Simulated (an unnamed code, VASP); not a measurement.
# MoS: VASP beside the unnamed code

```
CELL_PARAMETERS angstrom
3.81647 0.00000 0.00000
-1.90824 3.30516 0.00000
0.00000 0.00000 6.64479
ATOMIC_POSITIONS crystal
Mo 0.00000 0.00000 0.00000
Mo 0.00000 0.00000 0.50000
S 0.33333 0.66667 0.25000
S 0.66667 0.33333 0.75000
```

Alike in both runs: task relaxation of cell and atoms; functional PBE; k mesh 12 × 12 × 6; occupations gaussian, width 0.1 eV; no spin polarisation; Hubbard terms Mo d U = 4.38 eV.

|  | VASP | unnamed code |
| --- | --- | --- |
| version | VASP 6.6.1 | unnamed code |
| potentials or method | VASP PAW PBE potentials, release 64 (Mo_sv, S), cutoff 600 eV | scalar-relativistic, plane waves, PAW |
| valence electrons in the cell | 40 | 40 |

VASP gave:

- gap on the k mesh at the Fermi level, each at its own relaxed structure (eV): none
- relaxed volume (Å³/atom): 15.20
- relaxed length of the cell vector where the two differ most in proportion (Å): 3.296

**Question.** Which values does the unnamed code return?

**Answer.** gap on the k mesh at the Fermi level, each at its own relaxed structure (eV): none; relaxed volume (Å³/atom): 15.45; relaxed length of the cell vector where the two differ most in proportion (Å): 3.349.

The programs project onto different local orbitals, so the same U acts differently, and such runs can settle in different states. A gap of «none» marks a metal or a gap that the smearing closes. The unnamed code's warnings: filled band counts differ across k points.

Noted on VASP's run: the volume moved by over 15 %.

Time and hardware:

- unnamed code: 104 s of wall time on 1 thread of an Intel Xeon Platinum 8259CL (Skylake/Cascade Lake), started by `dft run input.yaml --threads 1 --pin off --max-ram 2560MiB --backend cpu --events-out ev --progress --plain --runs-dir out`.

Each run was timed once on a shared host, so it is rough. The unnamed code's time covers its whole relaxation, of 7 steps. The unnamed code was a development build. These times show the scale of the cost.
